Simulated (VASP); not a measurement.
# Na (Pm-3m) in VASP: single point with PBE

Aim: the single point of Na with PBE.

All numbers are computed with VASP 6.6.1; they aren't measurements. Logs are shortened: lines on timing, memory, paths and dates and some standing lists are left out, and cuts for length are marked.

### 1 The cell of the first run

It takes space group Pm-3m (No. 221, cubic). The conventional cell has a = 3.480 Å, b = 3.480 Å, c = 3.480 Å, α = 90.00°, β = 90.00°, γ = 90.00°. Within 4.6 Å of Na (site symmetry m-3m) lie 6 Na at 3.48 Å.

This isn't the form of Na at room conditions, which is bcc.

### 2 Single point, PBE

INCAR reads:

```
SYSTEM = Na
PREC = Accurate
ENCUT = 520
EDIFF = 1E-7
ISMEAR = -1
SIGMA = 0.06122561905347299
LREAL = .FALSE.
LASPH = .TRUE.
NELM = 80
ALGO = Normal
ISIF = 2
LWAVE = .FALSE.
LCHARG = .FALSE.
GGA = PE
NBANDS = 10
```

KPOINTS reads:

```
Automatic mesh
0
G
  32 32 32
  0 0 0
```

POSCAR reads:

```
Na
1.0
    3.4800037433      0.0000000000      0.0000000000
    0.0000000000      3.4800037433      0.0000000000
    0.0000000000      0.0000000000      3.4800037433
Na
1
Direct
    0.0000000000      0.0000000000      0.0000000000
```

Potentials or basis: VASP PAW PBE potentials, release 64 (Na_pv).

The run is started by

```console
$ cat potpaw_PBE.64/Na_pv/POTCAR > POTCAR
$ mpirun -np 1 vasp_std > vasp.out
```

OUTCAR:

```text
SYSTEM = Na
   PREC = Accurate
   ENCUT = 520
   EDIFF = 1E-7
   ISMEAR = -1
   LREAL = .FALSE.
   LASPH = .TRUE.
   NELM = 80
   ISIF = 2
   GGA = PE

 ion  position               nearest neighbor table
   1  0.000  0.000  0.000-

  LATTYP: Found a simple cubic cell.
 ALAT       =     3.4800037433

  Lattice vectors:

 A1 = (   3.4800037433,   0.0000000000,   0.0000000000)
 A2 = (   0.0000000000,   3.4800037433,   0.0000000000)
 A3 = (   0.0000000000,   0.0000000000,   3.4800037433)

Analysis of symmetry for initial positions (statically):
=====================================================================
 Subroutine PRICEL returns:
 Original cell was already a primitive cell.

 Routine SETGRP: Setting up the symmetry group for a
 simple cubic supercell.

 Subroutine GETGRP returns: Found 48 space group operations
 (whereof 48 operations were pure point group operations)
 out of a pool of 48 trial point group operations.

The static configuration has the point symmetry O_h .

Analysis of symmetry for dynamics (positions and initial velocities):
=====================================================================
 Subroutine PRICEL returns:
 Original cell was already a primitive cell.

 Routine SETGRP: Setting up the symmetry group for a
 simple cubic supercell.

 Subroutine GETGRP returns: Found 48 space group operations
 (whereof 48 operations were pure point group operations)
 out of a pool of 48 trial point group operations.

The dynamic configuration has the point symmetry O_h .

 Subroutine INISYM returns: Found 48 space group operations
 (whereof 48 operations are pure point group operations),
 and found     1 'primitive' translations

----------------------------------------------------------------------------------------

                                     Primitive cell

  volume of cell :      42.1443

  direct lattice vectors                    reciprocal lattice vectors
     3.480003743  0.000000000  0.000000000     0.287356013  0.000000000  0.000000000
     0.000000000  3.480003743  0.000000000     0.000000000  0.287356013  0.000000000
     0.000000000  0.000000000  3.480003743     0.000000000  0.000000000  0.287356013

  length of vectors
     3.480003743  3.480003743  3.480003743     0.287356013  0.287356013  0.287356013

  position of ions in fractional coordinates (direct lattice)
     0.000000000  0.000000000  0.000000000

  ion indices of the primitive-cell ions
   primitive index   ion index
                 1           1

----------------------------------------------------------------------------------------

 KPOINTS: Automatic mesh

Automatic generation of k-mesh.
 Grid dimensions read from file:
 generate k-points for:   32   32   32

 Generating k-lattice:

  Cartesian coordinates                     Fractional coordinates (reciprocal lattice)
     0.008979875  0.000000000  0.000000000     0.031250000  0.000000000  0.000000000
     0.000000000  0.008979875  0.000000000     0.000000000  0.031250000  0.000000000
     0.000000000  0.000000000  0.008979875     0.000000000  0.000000000  0.031250000

  Length of vectors
     0.008979875  0.008979875  0.008979875

  Shift w.r.t. Gamma in fractional coordinates (k-lattice)
     0.000000000  0.000000000  0.000000000

 Subroutine IBZKPT returns following result:
 ===========================================

 Found    969 irreducible k-points:

 Following reciprocal coordinates:
            Coordinates               Weight
  0.000000  0.000000  0.000000      1.000000
  0.031250  0.000000  0.000000      6.000000
  0.062500  0.000000  0.000000      6.000000
  0.093750  0.000000  0.000000      6.000000
  0.125000  0.000000  0.000000      6.000000
  0.156250  0.000000  0.000000      6.000000
[... 16 lines left out ...]
  0.187500  0.031250  0.000000     24.000000
  0.218750  0.031250  0.000000     24.000000
 [... further k-points ...]
   k-points           NKPTS =    969   k-points in BZ     NKDIM =    969   number of bands    NBANDS=     10
   number of dos      NEDOS =    301   number of ions     NIONS =      1
   total plane-waves  NPLWV =  21952
   dimension x,y,z NGX =    28 NGY =   28 NGZ =   28
   dimension x,y,z NGXF=    56 NGYF=   56 NGZF=   56
   ions per type =               1
   NGX,Y,Z   is equivalent  to a cutoff of  13.38, 13.38, 13.38 a.u.
   NGXF,Y,Z  is equivalent  to a cutoff of  26.75, 26.75, 26.75 a.u.
 SYSTEM =  Na
   PREC   = accura    normal or accurate (medium, high low for compatibility)
   ISTART =      0    job   : 0-new  1-cont  2-samecut
   ICHARG =      2    charge: 1-file 2-atom 10-const
   ISPIN  =      1    spin polarized calculation?
   LNONCOLLINEAR =      F non collinear calculations
   LSORBIT =      F    spin-orbit coupling
   LASPH  =      T    aspherical Exc in radial PAW
   ENCUT  =  520.0 eV  38.22 Ry    6.18 a.u.   6.47  6.47  6.47*2*pi/ulx,y,z
   NELM   =     80;   NELMIN=  2; NELMDL= -5     # of ELM steps
   EDIFF  = 0.1E-06   stopping-criterion for ELM
   LREAL  =      F    real-space projection
   EDIFFG = 0.1E-05   stopping-criterion for IOM
   NSW    =      0    number of steps for IOM
   IBRION =     -1    ionic relax: 0-MD 1-quasi-New 2-CG
   NFREE  =      0    steps in history (QN), initial steepest desc. (CG)
   ISIF   =      2    stress and relaxation
   ISYM   =      2    0-nonsym 1-usesym 2-fastsym
   POTIM  = 0.5000    time-step for ionic-motion
   TEBEG  =    0.0;   TEEND  =   0.0 temperature during run
   PSTRESS=    0.0 pullay stress
   NELECT =       7.0000    total number of electrons
   NUPDOWN=      -1.0000    fix difference up-down
   EMIN   =  10.00;   EMAX   =-10.00  energy-range for DOS
   EFERMI =   0.00;   METHOD = LEGACY
   ISMEAR =    -1;   SIGMA  =   0.06  broadening in eV -4-tet -1-fermi 0-gaus
   EFERMI_NEDOS =   21; number of points for ismear=-14 and -15
   IALGO  =     38    algorithm
   IMIX   =      4    mixing-type and parameters
     AMIX     =   0.40;   BMIX     =  1.00
     AMIX_MAG =   1.60;   BMIX_MAG =  1.00
  volume/ion in A,a.u.               =      42.14       284.40
  Fermi-wavevector in a.u.,A,eV,Ry     =   0.899900  1.700565 11.018281  0.809821
  Thomas-Fermi vector in A             =   2.022792
   LORBIT       =      0    0 simple, 1 ext, 2 COOP (PROOUT), +10 PAW based schemes
   GGA     = PE    functional components
   LHFCALC =     F    Hartree Fock is set to
   AEXX    =    0.0000 exact exchange contribution
   IVDW    =     0    specifies the selected vdW correction
   LEPSILON=     F    determine dielectric tensor
   LRPA    =     F    only Hartree local field effects (RPA)
 non-spin polarized calculation
  energy-cutoff  :      520.00
  volume of cell :       42.14
 maximum number of plane-waves:      1161
 NGX is ok and might be reduce to    28

 number of electron       6.9999992 magnetization

 Free energy of the ion-electron system (eV)
  ---------------------------------------------------
  ext. energy  EPLUGINS =         0.00000000
  ---------------------------------------------------
  free energy    TOTEN  =        -1.19326636 eV

  energy without entropy =       -1.18703329  energy(sigma->0) =       -1.19014983

 E-fermi :   0.0012     XC(G=0):  -6.1669

 val. band max:        0.0001170890   @ k =   0.3750   0.3125   0.0625
 cond. band min:       0.0114278205   @ k =   0.4375   0.2188   0.0625
 fundamental gap:      0.0113107315
 Fermi energy:         0.0011617654

 k-point     1 :       0.0000    0.0000    0.0000
  band No.  band energies     occupation
      1     -25.1554      2.00000
      2     -25.1554      2.00000
      3     -25.1554      2.00000
      4      -3.0277      2.00000
      5       7.9613      0.00000
      6       7.9613      0.00000
      7       9.1046      0.00000
      8       9.1046      0.00000
      9       9.1046      0.00000
     10      11.7861      0.00000

 k-point     2 :       0.0312    0.0000    0.0000
  band No.  band energies     occupation
      1     -25.1557      2.00000
      2     -25.1553      2.00000
      3     -25.1553      2.00000
      4      -3.0152      2.00000
      5       7.7194      0.00000
      6       7.9728      0.00000
      7       9.1149      0.00000
      8       9.1149      0.00000
      9       9.2975      0.00000
     10      11.8659      0.00000

 k-point     3 :       0.0625    0.0000    0.0000
  band No.  band energies     occupation
      1     -25.1568      2.00000
      2     -25.1553      2.00000
      3     -25.1553      2.00000
      4      -2.9777      2.00000
      5       7.2265      0.00000
      6       8.0071      0.00000
      7       9.1456      0.00000
      8       9.1456      0.00000
      9       9.6408      0.00000
     10      12.1073      0.00000

 k-point     4 :       0.0937    0.0000    0.0000
  band No.  band energies     occupation
      1     -25.1586      2.00000
      2     -25.1551      2.00000
      3     -25.1551      2.00000
      4      -2.9152      2.00000
      5       6.6645      0.00000
      6       8.0641      0.00000
      7       9.1969      0.00000
      8       9.1969      0.00000
      9       9.9573      0.00000
     10      12.5051      0.00000

 k-point     5 :       0.1250    0.0000    0.0000
  band No.  band energies     occupation
      1     -25.1610      2.00000
      2     -25.1549      2.00000
      3     -25.1549      2.00000
      4      -2.8279      2.00000
      5       6.0834      0.00000
      6       8.1438      0.00000
      7       9.2687      0.00000
      8       9.2687      0.00000
      9      10.2200      0.00000
     10      13.0346      0.00000

 k-point     6 :       0.1562    0.0000    0.0000
  band No.  band energies     occupation
      1     -25.1639      2.00000
      2     -25.1547      2.00000
      3     -25.1547      2.00000
      4      -2.7158      2.00000
      5       5.5010      0.00000
      6       8.2458      0.00000
      7       9.3610      0.00000
      8       9.3610      0.00000
      9      10.4449      0.00000
     10      13.6595      0.00000
[... 183 lines left out ...]
 k-point    21 :       0.1250    0.0312    0.0000
  band No.  band energies     occupation
      1     -25.1610      2.00000
      2     -25.1553      2.00000
      3     -25.1549      2.00000
      4      -2.8154      2.00000
      5       6.0895      0.00000
      6       7.9498      0.00000
      7       9.2789      0.00000
      8       9.2941      0.00000
      9      10.4041      0.00000
     10      13.0639      0.00000

 k-point    22 :       0.1562    0.0312    0.0000
  band No.  band energies     occupation
      1     -25.1639      2.00000
      2     -25.1550      2.00000
      3     -25.1546      2.00000
      4      -2.7034      2.00000
      5       5.5096      0.00000
      6       8.0500      0.00000
      7       9.3712      0.00000
      8       9.3897      0.00000
      9      10.6330      0.00000
     10      13.6799      0.00000

 k-point    23 :       0.1875    0.0312    0.0000
  band No.  band energies     occupation
      1     -25.1672      2.00000
      2     -25.1547      2.00000
      3     -25.1544      2.00000
      4      -2.5667      2.00000
      5       4.9356      0.00000
      6       8.1725      0.00000
      7       9.4841      0.00000
      8       9.5058      0.00000
      9      10.8410      0.00000
     10      14.3611      0.00000

 k-point    24 :       0.2188    0.0312    0.0000
  band No.  band energies     occupation
      1     -25.1708      2.00000
      2     -25.1544      2.00000
      3     -25.1541      2.00000
      4      -2.4056      2.00000
      5       4.3729      0.00000
      6       8.3168      0.00000
      7       9.6174      0.00000
      8       9.6422      0.00000
      9      11.0433      0.00000
     10      15.0635      0.00000

 [... further k-points ...]

------------------------ aborting loop because EDIFF is reached ----------------------------------------

  FORCE on cell =-STRESS in cart. coord.  units (eV):
  Direction    XX          YY          ZZ          XY          YZ          ZX
  --------------------------------------------------------------------------------------
  -------------------------------------------------------------------------------------
  Total       -0.0883919     -0.0883919     -0.0883919     -0.0000000     -0.0000000      0.0000000
  in kB       -3.3603458     -3.3603458     -3.3603458     -0.0000000     -0.0000000      0.0000000
  external PRESSURE =      -3.3603458 kB  Pullay stress =       0.0000000 kB

 VOLUME and BASIS-vectors are now :
 -----------------------------------------------------------------------------
  energy-cutoff  :      520.00
  volume of cell :       42.14
      direct lattice vectors                 reciprocal lattice vectors
     3.480003743  0.000000000  0.000000000     0.287356013  0.000000000  0.000000000
     0.000000000  3.480003743  0.000000000     0.000000000  0.287356013  0.000000000
     0.000000000  0.000000000  3.480003743     0.000000000  0.000000000  0.287356013

 POSITION                                       TOTAL-FORCE (eV/Angst)
 -----------------------------------------------------------------------------------
      0.00000      0.00000      0.00000         0.000000      0.000000      0.000000
 -----------------------------------------------------------------------------------
    total drift:                               -0.000000     -0.000000     -0.000000

  FREE ENERGIE OF THE ION-ELECTRON SYSTEM (eV)
  ---------------------------------------------------
  free  energy   TOTEN  =        -1.1932663628 eV

  energy  without entropy=       -1.1870332915  energy(sigma->0) =       -1.19014983
```

Run time: 3 min. Hardware: 1 thread of Oxide Virtual Turin-like, shared host; peak memory 0.38 GiB.

Results:

```
Free energy            : -1.1933 eV
Pressure               : -0.3 GPa
Band gap on the k mesh : zero (an odd number of electrons rules out a gap without spin polarisation)
```
